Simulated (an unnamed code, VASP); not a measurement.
**SnP5: VASP beside the unnamed code**

File INCAR:

```
PREC     = Accurate       # precision mode
ENCUT    = 500            # plane-wave cutoff, eV
EDIFF    = 1E-7           # SCF threshold, eV
ISMEAR   = 0              # smearing method
SIGMA    = 0.1            # smearing width, eV
LREAL    = F              # projectors in reciprocal space
LASPH    = T              # aspherical terms in the spheres
NELM     = 120            # most SCF steps
ALGO     = Normal         # electronic algorithm
ISIF     = 3              # what is computed and relaxed
LWAVE    = F              # write WAVECAR
LCHARG   = F              # write CHGCAR
GGA      = PE             # functional
IBRION   = 2              # ionic algorithm
NSW      = 90             # ionic steps
EDIFFG   = -0.04          # ionic threshold
GGA_COMPAT= F            
NELMIN   = 4
```

File KPOINTS:

```
Automatic mesh
0
Gamma
  6 6 2
```

File POSCAR:

```
SnP5
1.0
    4.3955997000      0.0000000000      0.0000000000
   -2.1977998500      3.8067010100      0.0000000000
    0.0000000000      0.0000000000      7.7916781700
Sn P
1 5
Direct
    0.0000000000      0.0000000000      0.5000000000
    0.5000000000      0.0000000000      0.0000000000
    0.0000000000      0.5000000000      0.0000000000
    0.5000000000      0.5000000000      0.0000000000
    0.0000000000      0.0000000000      0.2013078800
    0.0000000000      0.0000000000      0.7986921200
```

Input for the unnamed code:

```yaml
crystal:
  lattice:
    - [4.3955997, 0.0, 0.0]
    - [-2.19779985, 3.80670101, 0.0]
    - [0.0, 0.0, 7.79167817]
  atoms:
    - { symbol: Sn, position: [0.0, 0.0, 0.5] }
    - { symbol: P, position: [0.5, 0.0, 0.0] }
    - { symbol: P, position: [0.0, 0.5, 0.0] }
    - { symbol: P, position: [0.5, 0.5, 0.0] }
    - { symbol: P, position: [0.0, 0.0, 0.20130788] }
    - { symbol: P, position: [0.0, 0.0, 0.79869212] }
basis:
  ecutwfc: 420
kpoints:
  mp_grid: { grid: [6, 6, 2] }
hamiltonian:
  xc: pbe
scf:
  occupations: { method: gaussian, width: 0.1 }
  lower_state_search: "off"
output:
  forces: true
  stress: true
  eigenvalues: true
relax:
  adjacent_minimum: "off"
  f_tol: 0.04
  max_steps: 70
  cell: { stress_tol: 0.4 }
```

Alike in both runs: task relaxation of cell and atoms; functional PBE; k mesh 6 × 6 × 2; occupations gaussian, width 0.1 eV; no spin polarisation.

|  | VASP | unnamed code |
| --- | --- | --- |
| version | VASP 6.6.1 | unnamed code |
| potentials or method | VASP PAW PBE potentials, release 64 (Sn_d, P) | scalar-relativistic, plane waves, PAW |
| plane-wave cutoff (eV) | 500 | 420 |
| valence electrons in the cell | 39 | 39 |

|  | VASP | unnamed code | unnamed code less VASP |
| --- | --- | --- | --- |
| gap on the k mesh at the Fermi level, each at its own relaxed structure (eV) | none | none | - |
| relaxed volume (Å³/atom) | 27.30 | 27.22 | -0.083 |
| relaxed length of the cell vector where the two differ most in proportion (Å) | 4.850 | 4.842 | -0.0079 |

A gap of «none» marks a metal or a gap that the smearing closes.

The k mesh is coarse, so the values compare programs but aren't converged. Noted on VASP's run: the volume moved by over 15 %.

Run times:

- unnamed code: 59 s of wall time on 1 thread of an Intel Xeon at 2.5 GHz (Skylake/Cascade Lake), started by `dft run input.yaml --threads 1 --pin off --max-ram 2560MiB --backend cpu --events-out ev --progress --plain --runs-dir out`.

Each run was timed once on a host shared with other jobs, which can slow it. The unnamed code's time covers its whole relaxation, of 9 steps. The unnamed code was a development build.
